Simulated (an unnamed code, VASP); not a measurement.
## Au in VASP and in the unnamed code

```xyz
2
Lattice="0.0000 2.8394 2.8394 2.8394 0.0000 2.8394 2.8394 2.8394 0.0000" Properties=species:S:1:pos:R:3 pbc="T T T"
Au    0.7099    0.7099    0.7099
Au    4.9690    4.9690    4.9690
```

Alike in both runs: task relaxation of cell and atoms; functional LDA; k mesh 10 × 10 × 10; occupations fermi-dirac, width 0.1 eV; no spin polarisation.

|  | VASP | unnamed code |
| --- | --- | --- |
| version | VASP 6.6.1 | unnamed code |
| potentials or method | VASP PAW LDA potentials, release 64 (Au), cutoff 600 eV | plane waves (420 eV) with PAW, scalar-relativistic |
| valence electrons in the cell | 22 | 38 |

The unnamed code gave:

- relaxed volume (Å³/atom): 26.37
- relaxed cell length with the largest relative difference (Å): 4.209

**Question.** What did VASP give for the same quantities?

**Answer.** Relaxed volume (Å³/atom): 26.43; relaxed cell length with the largest relative difference (Å): 4.213.

The unnamed code warns that its potentials were made for another functional, while VASP's fit it. LDA's correlation is that of Perdew and Zunger in VASP and of Perdew and Wang (1992) in the unnamed code. VASP's potentials hold 22 valence electrons a cell and the unnamed code's 38, so a difference there can come from the potentials and not from the codes.

Spin-orbit coupling is off throughout. Noted on VASP's run: the volume moved by over 15 %.

Time and hardware:

|  | VASP | unnamed code |
| --- | --- | --- |
| wall time | not given | 4.2 s |
| run on | 1 core | 2 threads |
| processor | AMD EPYC 7R13 (Zen 3) | Arm Neoverse V2 |
| launch command | `mpirun -np 1 vasp_std > vasp.out` | not recorded |

Each run was timed once on a shared host, so it is rough. The unnamed code's time covers its whole relaxation, of 4 steps. The unnamed code was a development build.
